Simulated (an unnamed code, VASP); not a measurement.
**TaTe in VASP and in the unnamed code**

Contents of POSCAR:

```
TaTe
1.0
    3.3738669013      0.0000000000      0.0000000000
    0.0000000000      3.3738669013      0.0000000000
    0.0000000000      0.0000000000      3.3738669013
Ta Te
1 1
Direct
    0.5000000000      0.5000000000      0.5000000000
    0.0000000000      0.0000000000      0.0000000000
```

File INCAR.step1:

```
SYSTEM = TaTe
PREC     = Accurate       ! precision mode
ENCUT    = 520            ! plane-wave cutoff, eV
EDIFF    = 1E-5           ! SCF threshold, eV
ISMEAR   = -1             ! smearing method
SIGMA    = 0.05           ! smearing width, eV
LREAL    = .FALSE.        ! projectors in reciprocal space
LASPH    = .TRUE.         ! aspherical terms in the spheres
NELM     = 60             ! most SCF steps
ALGO     = Normal         ! electronic algorithm
ISIF     = 2              ! what is computed and relaxed
LWAVE    = .TRUE.         ! write WAVECAR
LCHARG   = .FALSE.        ! write CHGCAR
GGA      = PE             ! functional
NBANDS   = 16             ! bands
```

The input INCAR.step2:

```
SYSTEM = TaTe
PREC     = Accurate       ! precision mode
ENCUT    = 520            ! plane-wave cutoff, eV
EDIFF    = 1E-6           ! SCF threshold, eV
ISMEAR   = -1             ! smearing method
SIGMA    = 0.05           ! smearing width, eV
LREAL    = .FALSE.        ! projectors in reciprocal space
LASPH    = .TRUE.         ! aspherical terms in the spheres
NELM     = 60             ! most SCF steps
ALGO     = Normal         ! electronic algorithm
ISIF     = 2              ! what is computed and relaxed
LWAVE    = .FALSE.        ! write WAVECAR
LCHARG   = .FALSE.        ! write CHGCAR
GGA      = PE             ! functional
LHFCALC  = .TRUE.         ! exact exchange
HFSCREEN = 0.2079         ! screening, 1/A
PRECFOCK = Normal       
ISTART   = 1            
NBANDS   = 16             ! bands
```

KPOINTS

```
regular mesh
0
G
  4 4 4
  0 0 0
```

Contents of input.yaml:

```yaml
crystal:
  lattice:
    - [3.3738669013, 0.0, 0.0]
    - [0.0, 3.3738669013, 0.0]
    - [0.0, 0.0, 3.3738669013]
  atoms:
    - { symbol: Ta, position: [0.5, 0.5, 0.5] }
    - { symbol: Te, position: [0.0, 0.0, 0.0] }
hamiltonian:
  xc: hse06
  pseudopotentials: { kind: paw }
kpoints:
  mp_grid: { grid: [4, 4, 4] }
scf:
  occupations: { method: fermi_dirac, width: 0.05 }
output:
  forces: true
  stress: true
  eigenvalues: true
```

Alike in both runs: task single point; functional HSE06; k mesh 4 × 4 × 4; occupations fermi-dirac, width 0.05 eV; no spin polarisation.

|  | VASP | unnamed code |
| --- | --- | --- |
| version | VASP 6.6.1 | unnamed code |
| potentials or method | VASP PAW PBE potentials, release 64 (Ta_pv, Te) | unnamed-code PAW |
| plane-wave cutoff (eV) | 520 | 420 |
| valence electrons in the cell | 17 | 29 |

The unnamed code gave:

| Quantity | Value |
| --- | --- |
| gap on the k mesh at the Fermi level (eV) | none |
| pressure (GPa) | 1.9 |

Problem. Estimate VASP's values.

Solution. gap on the k mesh at the Fermi level (eV): none; pressure (GPa): 0.8.

A gap of «none» marks a metal or a gap that the smearing closes. With one functional, cell and mesh, what is left measures potentials, basis and numerics. VASP's potentials hold 17 valence electrons a cell and the unnamed code's 29, so a difference there can come from the potentials and not from the codes.

The k mesh is coarse, so the values compare programs but aren't converged. Spin-orbit coupling is off throughout.

Cost of the runs:

- unnamed code: 11 s of wall time on 2 threads of an Intel Xeon at 2.7 GHz, started by `dft run input.yaml --threads 2 --pin off --max-ram 5632MiB --backend cpu --events-out ev --progress --plain --runs-dir out`.

Each time is that of a single run on a shared host, so it is rough. A time includes anything else that the run computed. The unnamed code was a development build. These times show the scale of the cost.
